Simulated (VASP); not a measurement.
# TaV (Cmmm) in VASP: single point with PBE

Aim: the single point of TaV with PBE.

All numbers are computed with VASP 6.6.1; they aren't measurements. Logs are shortened: lines on timing, memory, paths and dates and some standing lists are left out, and cuts for length are marked.

**1. The cell of the first run**

The structure is orthorhombic, space group Cmmm (No. 65). Conventional cell: a = 3.213 Å, b = 4.616 Å, c = 4.341 Å, α = 90.00°, β = 90.00°, γ = 90.00°. Ta (site symmetry mmm) has 8 V at 2.70 to 3.17 Å and 6 Ta at 2.81 to 3.21 Å within 3.6 Å. Within 3.6 Å of V (site symmetry mmm) lie 8 Ta at 2.70 to 3.17 Å and 6 V at 2.81 to 3.21 Å.

**2. Single point, PBE, collinear spin, antiferromagnetic start**

INCAR

```
SYSTEM = TaV
ALGO = Normal
EDIFF = 1E-6
ENCUT = 520
GGA = PE
ISIF = 2
ISMEAR = -1
ISPIN = 2
LASPH = .True.
LCHARG = .False.
LMAXMIX = 4
LORBIT = 11
LREAL = .False.
LWAVE = .False.
MAGMOM = 0 0 1.8 -1.8
NBANDS = 36
NELM = 150
PREC = Accurate
SIGMA = 0.1
```

KPOINTS

```
k-points
0
Gamma
  5 10 7
  0 0 0
```

POSCAR

```
TaV
1.0
    3.2134000000     -4.6155500000      0.0000000000
    1.6067000000      2.3077750000      0.0000000000
    0.0000000000      0.0000000000      4.3413610000
Ta V
2 2
Direct
    0.0000000000      0.0000000000      0.0000000000
    0.5000000000      0.0000000000      0.0000000000
    0.2500000000      0.5000000000      0.5000000000
    0.7500000000      0.5000000000      0.5000000000
```

Potentials or basis: VASP PAW PBE potentials, release 64 (Ta_pv, V_sv).

On the command line:

```bash
> cat potpaw_PBE.64/Ta_pv/POTCAR potpaw_PBE.64/V_sv/POTCAR > POTCAR
> mpirun -np 1 vasp_std > vasp.out
```

OUTCAR:

```text
SYSTEM = TaV
   EDIFF = 1E-6
   ENCUT = 520
   GGA = PE
   ISIF = 2
   ISMEAR = -1
   ISPIN = 2
   LASPH = .True.
   LORBIT = 11
   LREAL = .False.
   NELM = 150
   PREC = Accurate

 ion  position               nearest neighbor table
   1  0.000  0.000  0.000-   3 2.70   3 2.70   4 2.70   4 2.70   2 2.81   2 2.81   4 3.17   3 3.17
                             4 3.17   3 3.17   2 3.21   2 3.21
   2  0.500  0.000  0.000-   4 2.70   4 2.70   3 2.70   3 2.70   1 2.81   1 2.81   4 3.17   3 3.17
                             4 3.17   3 3.17   1 3.21   1 3.21
   3  0.250  0.500  0.500-   2 2.70   2 2.70   1 2.70   1 2.70   4 2.81   4 2.81   2 3.17   1 3.17
                             2 3.17   1 3.17
   4  0.750  0.500  0.500-   1 2.70   1 2.70   2 2.70   2 2.70   3 2.81   3 2.81   2 3.17   1 3.17
                             2 3.17   1 3.17

  Warning from LATTYP: Monoclinic adjustment (A1->A3, A2->A1, A3->A2)!
  Warning from LATTYP: Got some problem with cell dimensions!
  Tried to take original basis but could not verify dimensions!
  LATTYP: Found a simple monoclinic cell.
 ALAT       =     2.8119940150
 B/A-ratio  =     1.5438727738
 C/A-ratio  =     1.9004591841
 COS(beta)  =    -0.1609466585

  Lattice vectors:

 A1 = (   1.6067000000,   2.3077750000,   0.0000000000)
 A2 = (   0.0000000000,   0.0000000000,  -4.3413610000)
 A3 = (  -4.8201000000,   2.3077750000,   0.0000000000)

Analysis of symmetry for initial positions (statically):
=====================================================================
 Subroutine PRICEL returns following result:

  LATTYP: Found a base centered orthorhombic cell.
 ALAT       =     3.2134000000
 B/A-ratio  =     1.4363446816
 C/A-ratio  =     1.3510179249
[... 12 lines left out ...]
 Subroutine GETGRP returns: Found  4 space group operations
 (whereof  4 operations were pure point group operations)
 out of a pool of  4 trial point group operations.

The static configuration has the point symmetry C_2h.

Analysis of symmetry for dynamics (positions and initial velocities):
=====================================================================
 Subroutine PRICEL returns following result:

  LATTYP: Found a base centered orthorhombic cell.
 ALAT       =     3.2134000000
 B/A-ratio  =     1.4363446816
 C/A-ratio  =     1.3510179249
[... 12 lines left out ...]
 Subroutine GETGRP returns: Found  4 space group operations
 (whereof  4 operations were pure point group operations)
 out of a pool of  4 trial point group operations.

The dynamic configuration has the point symmetry C_2h.

Analysis of structural, dynamic, and magnetic symmetry:
=====================================================================
 Subroutine PRICEL returns following result:

  LATTYP: Found a base centered orthorhombic cell.
 ALAT       =     3.2134000000
 B/A-ratio  =     1.4363446816
 C/A-ratio  =     1.3510179249
[... 12 lines left out ...]
 Subroutine GETGRP returns: Found  4 space group operations
 (whereof  4 operations were pure point group operations)
 out of a pool of  4 trial point group operations.

The overall configuration has the point symmetry C_2h.

 Subroutine INISYM returns: Found  4 space group operations
 (whereof  4 operations are pure point group operations),
 and found     2 'primitive' translations

----------------------------------------------------------------------------------------

                                     Primitive cell

  volume of cell :      32.1947

  direct lattice vectors                    reciprocal lattice vectors
     1.606700000 -2.307775000  0.000000000     0.311196863 -0.216658903  0.000000000
     1.606700000  2.307775000  0.000000000     0.311196863  0.216658903  0.000000000
     0.000000000  0.000000000  4.341361000     0.000000000  0.000000000  0.230342512

  length of vectors
     2.811994015  2.811994015  4.341361000     0.379189356  0.379189356  0.230342512

  position of ions in fractional coordinates (direct lattice)
     0.000000000  0.000000000  0.000000000
     0.500000000  0.500000000  0.500000000

  ion indices of the primitive-cell ions
   primitive index   ion index
                 1           1
                 2           3

----------------------------------------------------------------------------------------

 KPOINTS: k-points

Automatic generation of k-mesh.
[... 36 lines left out ...]
 ===========================================

 Found    104 irreducible k-points:

 Following reciprocal coordinates:
            Coordinates               Weight
  0.000000  0.000000  0.000000      1.000000
  0.200000  0.000000  0.000000      2.000000
  0.400000  0.000000  0.000000      2.000000
  0.000000  0.100000  0.000000      2.000000
  0.200000  0.100000  0.000000      2.000000
  0.400000  0.100000  0.000000      2.000000
[... 16 lines left out ...]
 -0.200000  0.400000  0.000000      2.000000
 -0.000000  0.500000  0.000000      1.000000
 [... further k-points ...]
   k-points           NKPTS =    104   k-points in BZ     NKDIM =    104   number of bands    NBANDS=     36
   number of dos      NEDOS =    301   number of ions     NIONS =      4
   total plane-waves  NPLWV =  32256
   dimension x,y,z NGX =    42 NGY =   24 NGZ =   32
   dimension x,y,z NGXF=    84 NGYF=   48 NGZF=   64
   ions per type =               2   2
   NGX,Y,Z   is equivalent  to a cutoff of  12.42, 14.19, 12.25 a.u.
   NGXF,Y,Z  is equivalent  to a cutoff of  24.83, 28.38, 24.51 a.u.
 SYSTEM =  TaV
   PREC   = accura    normal or accurate (medium, high low for compatibility)
   ISTART =      0    job   : 0-new  1-cont  2-samecut
   ICHARG =      2    charge: 1-file 2-atom 10-const
   ISPIN  =      2    spin polarized calculation?
   LNONCOLLINEAR =      F non collinear calculations
   LSORBIT =      F    spin-orbit coupling
   LASPH  =      T    aspherical Exc in radial PAW
   ENCUT  =  520.0 eV  38.22 Ry    6.18 a.u.  10.46  5.23  8.07*2*pi/ulx,y,z
   NELM   =    150;   NELMIN=  2; NELMDL= -5     # of ELM steps
   EDIFF  = 0.1E-05   stopping-criterion for ELM
   LREAL  =      F    real-space projection
   EDIFFG = 0.1E-04   stopping-criterion for IOM
   NSW    =      0    number of steps for IOM
   IBRION =     -1    ionic relax: 0-MD 1-quasi-New 2-CG
   NFREE  =      0    steps in history (QN), initial steepest desc. (CG)
   ISIF   =      2    stress and relaxation
   ISYM   =      2    0-nonsym 1-usesym 2-fastsym
   POTIM  = 0.5000    time-step for ionic-motion
   TEBEG  =    0.0;   TEEND  =   0.0 temperature during run
   PSTRESS=    0.0 pullay stress
   NELECT =      48.0000    total number of electrons
   NUPDOWN=      -1.0000    fix difference up-down
   EMIN   =  10.00;   EMAX   =-10.00  energy-range for DOS
   EFERMI =   0.00;   METHOD = LEGACY
   ISMEAR =    -1;   SIGMA  =   0.10  broadening in eV -4-tet -1-fermi 0-gaus
   EFERMI_NEDOS =   21; number of points for ismear=-14 and -15
   IALGO  =     38    algorithm
   IMIX   =      4    mixing-type and parameters
     AMIX     =   0.40;   BMIX     =  1.00
     AMIX_MAG =   1.60;   BMIX_MAG =  1.00
  volume/ion in A,a.u.               =      16.10       108.63
  Fermi-wavevector in a.u.,A,eV,Ry     =   1.484399  2.805107 29.979609  2.203439
  Thomas-Fermi vector in A             =   2.597940
   LORBIT       =     11    0 simple, 1 ext, 2 COOP (PROOUT), +10 PAW based schemes
   GGA     = PE    functional components
   LHFCALC =     F    Hartree Fock is set to
   AEXX    =    0.0000 exact exchange contribution
   IVDW    =     0    specifies the selected vdW correction
   LEPSILON=     F    determine dielectric tensor
   LRPA    =     F    only Hartree local field effects (RPA)
 spin polarized calculation
  energy-cutoff  :      520.00
  volume of cell :       64.39
 maximum number of plane-waves:      1750
 NGX is ok and might be reduce to    42

 number of electron      47.9999990 magnetization      -0.0000000

 number of electron      47.9999990 magnetization       0.0000000

 Free energy of the ion-electron system (eV)
  ---------------------------------------------------
  ext. energy  EPLUGINS =         0.00000000
  ---------------------------------------------------
  free energy    TOTEN  =       -41.38296047 eV

  energy without entropy =      -41.16898715  energy(sigma->0) =      -41.27597381

 E-fermi :   7.0871     XC(G=0): -12.6104

 val. band max:        7.0798971156   @ k =   0.2000   0.2000   0.1429
 cond. band min:       7.0962404674   @ k =   0.4000   0.1000   0.2857
 fundamental gap:      0.0163433518
 Fermi energy:         7.0871039362

 spin component 1

 k-point     1 :       0.0000    0.0000    0.0000
  band No.  band energies     occupation
      1     -56.6669      1.00000
      2     -56.6282      1.00000
      3     -30.6650      1.00000
      4     -30.5428      1.00000
      5     -30.4508      1.00000
      6     -30.3797      1.00000
[... 925 lines left out ...]
     35      12.3793      0.00000
     36      14.8347      0.00000

 [... further k-points ...]

 spin component 2

 k-point     1 :       0.0000    0.0000    0.0000
  band No.  band energies     occupation
      1     -56.6669      1.00000
      2     -56.6282      1.00000
      3     -30.6650      1.00000
      4     -30.5428      1.00000
      5     -30.4508      1.00000
      6     -30.3797      1.00000
[... 925 lines left out ...]
     35      12.3793      0.00000
     36      14.8347      0.00000

 [... further k-points ...]
[... 5 lines left out ...]
  --------------------------------------------------------------------------------------
  -------------------------------------------------------------------------------------
  Total        0.2549390     -0.1226055      0.1773200     -0.0001818      0.0000000      0.0000000
  in kB        6.3435561     -3.0507482      4.4121903     -0.0045242      0.0000000      0.0000000
  external PRESSURE =       2.5683327 kB  Pullay stress =       0.0000000 kB

 VOLUME and BASIS-vectors are now :
 -----------------------------------------------------------------------------
  energy-cutoff  :      520.00
  volume of cell :       64.39
      direct lattice vectors                 reciprocal lattice vectors
     3.213400000 -4.615550000  0.000000000     0.155598432 -0.108329452  0.000000000
     1.606700000  2.307775000  0.000000000     0.311196863  0.216658903  0.000000000
     0.000000000  0.000000000  4.341361000     0.000000000  0.000000000  0.230342512

 POSITION                                       TOTAL-FORCE (eV/Angst)
 -----------------------------------------------------------------------------------
      0.00000      0.00000      0.00000         0.000000     -0.000000     -0.000000
      1.60670     -2.30777      0.00000         0.000000     -0.000000      0.000000
      1.60670      0.00000      2.17068        -0.000000     -0.000000     -0.000000
      3.21340     -2.30778      2.17068         0.000000      0.000000     -0.000000
 -----------------------------------------------------------------------------------
    total drift:                                0.000000      0.000000     -0.000000

  FREE ENERGIE OF THE ION-ELECTRON SYSTEM (eV)
  ---------------------------------------------------
  free  energy   TOTEN  =       -41.3829604710 eV

  energy  without entropy=      -41.1689871489  energy(sigma->0) =      -41.27597381

 total charge

# of ion       s       p       d       tot
------------------------------------------
    1        0.392   6.170   2.436   8.998
    2        0.392   6.170   2.436   8.998
    3        2.307   6.201   3.025  11.533
    4        2.307   6.201   3.025  11.533
--------------------------------------------------
tot          5.398  24.742  10.922  41.062

 magnetization (x)

# of ion       s       p       d       tot
------------------------------------------
    1        0.000   0.000   0.000   0.000
    2        0.000   0.000   0.000   0.000
    3        0.000   0.000   0.000   0.000
    4       -0.000  -0.000  -0.000  -0.000
--------------------------------------------------
tot          0.000   0.000   0.000   0.000
```

Run time: 12 min. Hardware: 1 thread of Intel Xeon 8481C, shared host; peak memory 0.45 GiB.

Results:

```yaml
Free_energy: -41.3830 eV
Pressure: 0.3 GPa
Band_gap_on_the_k_mesh: zero (filled and empty bands overlap)
Net_moment: 0.00 μB per cell
Valence_electrons_inside_the_program's_atomic_spheres: Ta 9.00; V 11.53
```

Stress tensor (GPa, compression positive):
```
 0.63  0.00  0.00
 0.00 -0.31  0.00
 0.00  0.00  0.44
```

Levels at points of the mesh, in eV from the Fermi level:
Spin up:
```csv
k point,band 21,band 22,band 23,band 24,band 25,band 26,band 27,band 28
"(0.00, 0.00, 0.00)",-0.87,-0.68,-0.30,0.06,0.47,0.83,1.62,1.96
"(0.00, 0.50, 0.00)",-1.47,-0.87,-0.68,-0.30,1.10,1.62,2.25,2.86
```
Spin down:
```csv
k point,band 20,band 21,band 22,band 23,band 24,band 25,band 26,band 27,band 28,band 29
"(0.00, 0.00, 0.00)",-1.33,-0.87,-0.68,-0.30,0.06,0.47,0.83,1.62,1.96,2.11
"(0.00, 0.50, 0.00)",-1.55,-1.47,-0.87,-0.68,-0.30,1.10,1.62,2.25,2.86,2.94
```

Caveat: the moments typed at the start vanished in this run; spin-orbit coupling is left out, which moves the levels of the heavy elements.
